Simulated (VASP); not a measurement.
# Y: single point with PBE+D3(BJ)

The system is Y, a slab with vacuum.

```xyz
4
Lattice="3.5874 0.0000 0.0000 -1.7937 3.1068 0.0000 0.0000 0.0000 30.3726" Properties=species:S:1:pos:R:3 pbc="T T T"
Y     1.7937    1.0356   15.6323
Y    -1.7937    3.1068   18.6395
Y     1.7937    1.0356   21.4520
Y    -1.7937    3.1068   24.2020
```

```yaml
Program: VASP 6.6.1
Task: single point
Functional: PBE
Dispersion: D3(BJ)
Potentials_or_basis: VASP PAW PBE potentials, release 64 (Y_sv)
Cutoff: 400 eV
k_mesh: 12 × 12 × 1
Occupations: methfessel-paxton, width 0.1 eV
Spin: no spin polarisation
```

```yaml
Largest_force: 0.390 eV/Å
Band_gap_on_the_k_mesh: zero (bands 22 and 23 overlap by 0.29 eV)
Dispersion_energy_per_atom: -0.264 eV
```

Forces on the atoms (eV/Å):
```
Y    0.000  0.000  0.361
Y    0.000  0.000 -0.390
Y    0.000  0.000  0.016
Y    0.000  0.000  0.013
```

Levels at points of the mesh, in eV from the Fermi level:
| k point | band 20 | band 21 | band 22 | band 23 | band 24 | band 25 |
| --- | --- | --- | --- | --- | --- | --- |
| (0.00, 0.00, 0.00) | -2.14 | 0.12 | 0.18 | 0.66 | 1.10 | 1.59 |
| (0.50, 0.00, 0.00) | -1.26 | -0.65 | -0.25 | -0.07 | 0.52 | 0.70 |

Run time: 8.4 min on 1 thread of Intel Xeon 8481C (shared host), peak memory 0.39 GiB.
